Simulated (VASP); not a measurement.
# K in VASP: single point with PBE

Aim: the single point of K with PBE.

Everything below comes from runs of VASP 6.6.1. Logs are shortened: lines on timing, memory, paths and dates and some standing lists are left out, and cuts for length are marked.

## 1. The cell of the first run

The cell holds a sublattice, 2 atoms: a = 8.301 Å, b = 8.301 Å, c = 8.301 Å, α = 60.00°, β = 60.00°, γ = 60.00°.

## 2. Single point, PBE

INCAR

```
PREC = Accurate
ENCUT = 400
EDIFF = 1E-6
ISMEAR = 0
SIGMA = 0.1
LREAL = F
LASPH = T
NELM = 120
ALGO = Normal
ISIF = 2
LWAVE = F
LCHARG = T
GGA = PE
LELF = T
LVHAR = T
NBANDS = 16
GGA_COMPAT = F
```

KPOINTS

```
Automatic mesh
0
Gamma
  4 4 4
```

POSCAR

```
K
1.0
    0.0000000000      5.8695960000      5.8695960000
    5.8695960000      0.0000000000      5.8695960000
    5.8695960000      5.8695960000      0.0000000000
K
2
Direct
    0.7500000000      0.7500000000      0.7500000000
    0.2500000000      0.2500000000      0.2500000000
```

Potentials or basis: VASP PAW PBE potentials, release 64 (K_sv).

Run with:

```bash
$ cat potpaw_PBE.64/K_sv/POTCAR > POTCAR
$ mpirun -np 1 vasp_std > vasp.out
```

OUTCAR:

```text
PREC = Accurate
   ENCUT = 400
   EDIFF = 1E-6
   ISMEAR = 0
   LREAL = F
   LASPH = T
   NELM = 120
   ISIF = 2
   GGA = PE

 ion  position               nearest neighbor table
   1  0.750  0.750  0.750-
   2  0.250  0.250  0.250-

  LATTYP: Found a face centered cubic cell.
 ALAT       =    11.7391920000

  Lattice vectors:

 A1 = (   0.0000000000,   5.8695960000,   5.8695960000)
 A2 = (   5.8695960000,   0.0000000000,   5.8695960000)
 A3 = (   5.8695960000,   5.8695960000,   0.0000000000)

Analysis of symmetry for initial positions (statically):
=====================================================================
 Subroutine PRICEL returns following result:

  LATTYP: Found a simple cubic cell.
 ALAT       =     5.8695960000

  Lattice vectors:

 A1 = (  -5.8695960000,   0.0000000000,   0.0000000000)
 A2 = (   0.0000000000,   0.0000000000,   5.8695960000)
 A3 = (   0.0000000000,   5.8695960000,   0.0000000000)

   2 primitive cells build up your supercell.

 Routine SETGRP: Setting up the symmetry group for a
 face centered cubic supercell.

 Subroutine GETGRP returns: Found 48 space group operations
 (whereof 48 operations were pure point group operations)
 out of a pool of 48 trial point group operations.

The static configuration has the point symmetry O_h .

Analysis of symmetry for dynamics (positions and initial velocities):
=====================================================================
 Subroutine PRICEL returns following result:

  LATTYP: Found a simple cubic cell.
 ALAT       =     5.8695960000

  Lattice vectors:

 A1 = (  -5.8695960000,   0.0000000000,   0.0000000000)
 A2 = (   0.0000000000,   0.0000000000,   5.8695960000)
 A3 = (   0.0000000000,   5.8695960000,   0.0000000000)

   2 primitive cells build up your supercell.

 Routine SETGRP: Setting up the symmetry group for a
 face centered cubic supercell.

 Subroutine GETGRP returns: Found 48 space group operations
 (whereof 48 operations were pure point group operations)
 out of a pool of 48 trial point group operations.

The dynamic configuration has the point symmetry O_h .

 Subroutine INISYM returns: Found 48 space group operations
[... 69 lines left out ...]
   PREC   = accura    normal or accurate (medium, high low for compatibility)
   ISTART =      0    job   : 0-new  1-cont  2-samecut
   ICHARG =      2    charge: 1-file 2-atom 10-const
   ISPIN  =      1    spin polarized calculation?
   LNONCOLLINEAR =      F non collinear calculations
   LSORBIT =      F    spin-orbit coupling
   LASPH  =      T    aspherical Exc in radial PAW
   ENCUT  =  400.0 eV  29.40 Ry    5.42 a.u.  13.54 13.54 13.54*2*pi/ulx,y,z
   NELM   =    120;   NELMIN=  2; NELMDL= -5     # of ELM steps
   EDIFF  = 0.1E-05   stopping-criterion for ELM
   LREAL  =      F    real-space projection
   EDIFFG = 0.1E-04   stopping-criterion for IOM
   NSW    =      0    number of steps for IOM
   IBRION =     -1    ionic relax: 0-MD 1-quasi-New 2-CG
   NFREE  =      0    steps in history (QN), initial steepest desc. (CG)
   ISIF   =      2    stress and relaxation
   ISYM   =      2    0-nonsym 1-usesym 2-fastsym
   POTIM  = 0.5000    time-step for ionic-motion
   TEBEG  =    0.0;   TEEND  =   0.0 temperature during run
   PSTRESS=    0.0 pullay stress
   NELECT =      18.0000    total number of electrons
   NUPDOWN=      -1.0000    fix difference up-down
   EMIN   =  10.00;   EMAX   =-10.00  energy-range for DOS
   EFERMI =   0.00;   METHOD = LEGACY
   ISMEAR =     0;   SIGMA  =   0.10  broadening in eV -4-tet -1-fermi 0-gaus
   EFERMI_NEDOS =   21; number of points for ismear=-14 and -15
   IALGO  =     38    algorithm
   IMIX   =      4    mixing-type and parameters
     AMIX     =   0.40;   BMIX     =  1.00
     AMIX_MAG =   1.60;   BMIX_MAG =  1.00
  volume/ion in A,a.u.               =     202.22      1364.65
  Fermi-wavevector in a.u.,A,eV,Ry     =   0.580160  1.096343  4.579519  0.336585
  Thomas-Fermi vector in A             =   1.624156
   LORBIT       =      0    0 simple, 1 ext, 2 COOP (PROOUT), +10 PAW based schemes
   GGA     = PE    functional components
   LHFCALC =     F    Hartree Fock is set to
   AEXX    =    0.0000 exact exchange contribution
   IVDW    =     0    specifies the selected vdW correction
   LEPSILON=     F    determine dielectric tensor
   LRPA    =     F    only Hartree local field effects (RPA)
 non-spin polarized calculation
 Gauss-broadening in eV      SIGMA  =   0.10
  energy-cutoff  :      400.00
  volume of cell :      404.44
 maximum number of plane-waves:      7391
   NGX = 27   NGY = 27   NGZ = 27

 number of electron      17.9999998 magnetization

 Free energy of the ion-electron system (eV)
  ---------------------------------------------------
  ext. energy  EPLUGINS =         0.00000000
  ---------------------------------------------------
  free energy    TOTEN  =        -1.21429457 eV

  energy without entropy =       -1.20727013  energy(sigma->0) =       -1.21078235

 E-fermi :  -1.4020     XC(G=0):  -3.6696

 val. band max:       -1.6256474341   @ k =   0.5000   0.5000   0.0000
 cond. band min:      -1.3316926806   @ k =  -0.2500   0.5000   0.2500
 fundamental gap:      0.2939547535
 Fermi energy:        -1.4019741191

 k-point     1 :       0.0000    0.0000    0.0000
  band No.  band energies     occupation
      1     -34.3765      2.00000
      2     -34.3764      2.00000
      3     -17.8394      2.00000
      4     -17.8394      2.00000
      5     -17.8394      2.00000
      6     -17.8375      2.00000
[... 129 lines left out ...]
      3     -17.8396      2.00000
      4     -17.8396      2.00000
      5     -17.8384      2.00000
      6     -17.8384      2.00000
[... 8 lines left out ...]
     15       1.0464      0.00000
     16       1.0464      0.00000

------------------------ aborting loop because EDIFF is reached ----------------------------------------

  FORCE on cell =-STRESS in cart. coord.  units (eV):
  Direction    XX          YY          ZZ          XY          YZ          ZX
  --------------------------------------------------------------------------------------
  -------------------------------------------------------------------------------------
  Total       -1.1138545     -1.1138545     -1.1138545     -0.0000000      0.0000000      0.0000000
  in kB       -4.4124970     -4.4124970     -4.4124970     -0.0000000      0.0000000      0.0000000
  external PRESSURE =      -4.4124970 kB  Pullay stress =       0.0000000 kB

 VOLUME and BASIS-vectors are now :
 -----------------------------------------------------------------------------
  energy-cutoff  :      400.00
  volume of cell :      404.44
      direct lattice vectors                 reciprocal lattice vectors
     0.000000000  5.869596000  5.869596000    -0.085184738  0.085184738  0.085184738
     5.869596000  0.000000000  5.869596000     0.085184738 -0.085184738  0.085184738
     5.869596000  5.869596000  0.000000000     0.085184738  0.085184738 -0.085184738

 POSITION                                       TOTAL-FORCE (eV/Angst)
 -----------------------------------------------------------------------------------
      8.80439      8.80439      8.80439         0.000000      0.000000      0.000000
      2.93480      2.93480      2.93480        -0.000000     -0.000000     -0.000000
 -----------------------------------------------------------------------------------
    total drift:                                0.000000      0.000000      0.000000

  FREE ENERGIE OF THE ION-ELECTRON SYSTEM (eV)
  ---------------------------------------------------
  free  energy   TOTEN  =        -1.2142945738 eV

  energy  without entropy=       -1.2072701329  energy(sigma->0) =       -1.21078235
```

OSZICAR:

```text
N       E                     dE             d eps       ncg     rms          rms(c)
DAV:   1     0.706218425755E+02    0.70622E+02   -0.63856E+03   320   0.614E+02
DAV:   2     0.541398224251E+01   -0.65208E+02   -0.64484E+02   296   0.174E+02
DAV:   3    -0.986102464581E+00   -0.64001E+01   -0.63898E+01   432   0.342E+01
DAV:   4    -0.119851258098E+01   -0.21241E+00   -0.21232E+00   376   0.568E+00
DAV:   5    -0.120126164267E+01   -0.27491E-02   -0.27489E-02   408   0.617E-01    0.780E-01
DAV:   6    -0.120664219553E+01   -0.53806E-02   -0.26317E-03   392   0.258E-01    0.478E-01
DAV:   7    -0.121272431983E+01   -0.60821E-02   -0.79965E-03   328   0.419E-01    0.949E-02
DAV:   8    -0.121409351609E+01   -0.13692E-02   -0.23928E-03   448   0.173E-01    0.267E-02
DAV:   9    -0.121420357251E+01   -0.11006E-03   -0.81238E-05   352   0.228E-02    0.130E-02
DAV:  10    -0.121429525677E+01   -0.91684E-04   -0.15091E-04   424   0.278E-02    0.799E-03
DAV:  11    -0.121429457384E+01    0.68293E-06   -0.26731E-06   304   0.734E-03
   1 F= -.12142946E+01 E0= -.12107824E+01  d E =-.702444E-02
```

Wall time 42 s (1 thread of AMD EPYC 7R43 (Zen 3), shared host); peak memory 0.33 GiB.

Results:

* Free energy: -1.2143 eV
* Pressure: -0.4 GPa
* Band gap on the k mesh: zero (bands 9 and 10 overlap by 0.33 eV)
